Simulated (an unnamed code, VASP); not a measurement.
AlAs in VASP and in the unnamed code

INCAR

```
  PREC = Accurate
  ENCUT = 500
  EDIFF = 1E-6
  ISMEAR = -1
  SIGMA = 0.02
  LREAL = F
  LASPH = T
  NELM = 120
  ALGO = Normal
  ISIF = 2
  LWAVE = F
  LCHARG = T
  GGA = PE
  LELF = T
  LVHAR = T
  NBANDS = 11
  GGA_COMPAT = F
```

File KPOINTS:

```
Automatic mesh
0
Gamma
  8 8 8
```

File POSCAR:

```
AlAs
1.0
   -0.0276795152      2.8389246378      2.8389246378
    2.8389246378     -0.0276795152      2.8389246378
    2.8112451226      2.8112451226      0.0000000000
Al As
1 1
Direct
   -0.0013825299     -0.0013825299      0.0013825299
    0.2513825299      0.2513825299      0.2486174701
```

Input for the unnamed code:

```yaml
crystal:
  lattice:
    - [-0.0276795152, 2.8389246378, 2.8389246378]
    - [2.8389246378, -0.0276795152, 2.8389246378]
    - [2.8112451226, 2.8112451226, 0.0]
  atoms:
    - { symbol: Al, position: [-0.0013825299, -0.0013825299, 0.0013825299] }
    - { symbol: As, position: [0.2513825299, 0.2513825299, 0.2486174701] }
kpoints:
  mp_grid: { grid: [8, 8, 8] }
  band_path:
    path:
      - [0.0, 0.0, 0.0]
      - [-0.5, -0.5, 0.0]
      - [-0.375, -0.375, 0.25]
      - [-0.375, 0.0, 0.375]
      - [0.0, 0.0, 0.5]
      - [-0.5, -0.25, 0.25]
    npoints: 1
hamiltonian:
  xc: pbe
scf:
  occupations: { method: fermi_dirac, width: 0.02 }
  n_extra_bands: 4
output:
  forces: true
  stress: true
  eigenvalues: true
```

Change from the starting cell: shear_xy strain -1.9%.

Alike in both runs: task single point; functional PBE; k mesh 8 × 8 × 8; occupations fermi-dirac, width 0.02 eV; no spin polarisation.

```csv
,VASP,unnamed code
version,VASP 6.6.1,unnamed code
potentials or method,"VASP PAW PBE potentials, release 64 (Al, As)","plane waves, PAW"
plane-wave cutoff (eV),500,420
valence electrons in the cell,8,18
```

|  | VASP | unnamed code | unnamed code less VASP |
| --- | --- | --- | --- |
| gap on the k mesh at the Fermi level (eV) | 1.35 | 1.36 | +0.010 |
| pressure (GPa) | 2.1 | 1.9 | -0.18 |
| traceless stress, the component that is largest in VASP (GPa) | 1.06 | 1.06 | -0.004 |
| rms of the force components (eV/Å) | 0.007 | 0.006 | -0.0007 |

Atom by atom the forces differ by 0.001 eV/Å (rms over components). VASP's potentials hold 8 valence electrons a cell and the unnamed code's 18, so a difference there can come from the potentials and not from the codes.
